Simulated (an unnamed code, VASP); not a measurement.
**MgS in VASP and in the unnamed code**

The input POSCAR:

```
MgS
1.0
    0.0000000000      2.8308768389      2.8308768389
    2.7932261770      0.0000000000      2.8308768389
    2.7932261770      2.8308768389      0.0000000000
Mg S
1 1
Direct
    0.0000000000      0.0000000000      0.0000000000
    0.2500000000      0.2500000000      0.2500000000
```

Contents of INCAR.step1:

```
  ALGO = Normal
  EDIFF = 1E-4
  ENCUT = 520
  GGA = PE
  ISMEAR = 0
  LASPH = T
  LCHARG = F
  LREAL = F
  LWAVE = T
  NBANDS = 11
  NELM = 100
  PREC = Accurate
  SIGMA = 0.01
```

File INCAR.step2:

```
  ALGO = Normal
  EDIFF = 1E-6
  ENCUT = 520
  ISIF = 2
  ISMEAR = 0
  ISTART = 1
  LASPH = T
  LCHARG = T
  LELF = T
  LMIXTAU = T
  LREAL = F
  LVHAR = T
  LWAVE = F
  METAGGA = R2SCAN
  NBANDS = 11
  NELM = 100
  PREC = Accurate
  SIGMA = 0.01
```

Contents of KPOINTS:

```
k-points
0
Gamma
  8 8 8
```

Input for the unnamed code:

```yaml
crystal:
  lattice:
    - [0.0, 2.8308768389, 2.8308768389]
    - [2.793226177, 0.0, 2.8308768389]
    - [2.793226177, 2.8308768389, 0.0]
  atoms:
    - { symbol: Mg, position: [0.0, 0.0, 0.0] }
    - { symbol: S, position: [0.25, 0.25, 0.25] }
kpoints:
  mp_grid: { grid: [8, 8, 8] }
  band_path:
    path:
      - [0.0, 0.0, 0.0]
      - [-0.5, -0.5, 0.0]
      - [-0.375, -0.375, 0.25]
      - [-0.375, 0.0, 0.375]
      - [0.0, 0.0, 0.5]
      - [-0.5, -0.25, 0.25]
    npoints: 1
hamiltonian:
  xc: r2scan
scf:
  occupations: { method: fixed }
  n_extra_bands: 4
output:
  forces: true
  stress: true
  eigenvalues: true
```

Change from the starting cell: uniaxial_x strain -1.3%.

Alike in both runs: task single point; functional r2SCAN; k mesh 8 × 8 × 8; no spin polarisation.

|  | VASP | unnamed code |
| --- | --- | --- |
| version | VASP 6.6.1 | unnamed code |
| potentials or method | VASP PAW PBE potentials, release 64 (Mg, S) | plane waves, PAW |
| plane-wave cutoff (eV) | 520 | 500 |
| occupations | gaussian, width 0.01 eV | fixed |
| valence electrons in the cell | 8 | 16 |

|  | VASP | unnamed code | unnamed code less VASP |
| --- | --- | --- | --- |
| gap on the k mesh at the Fermi level (eV) | 4.18 | 4.19 | +0.012 |
| pressure (GPa) | 0.5 | 0.8 | +0.29 |
| traceless stress, the component that is largest in VASP (GPa) | 0.19 | 0.19 | -0.006 |

VASP's potentials were made for PBE, not for r2SCAN. VASP's potentials hold 8 valence electrons a cell and the unnamed code's 16, so a difference there can come from the potentials and not from the codes.
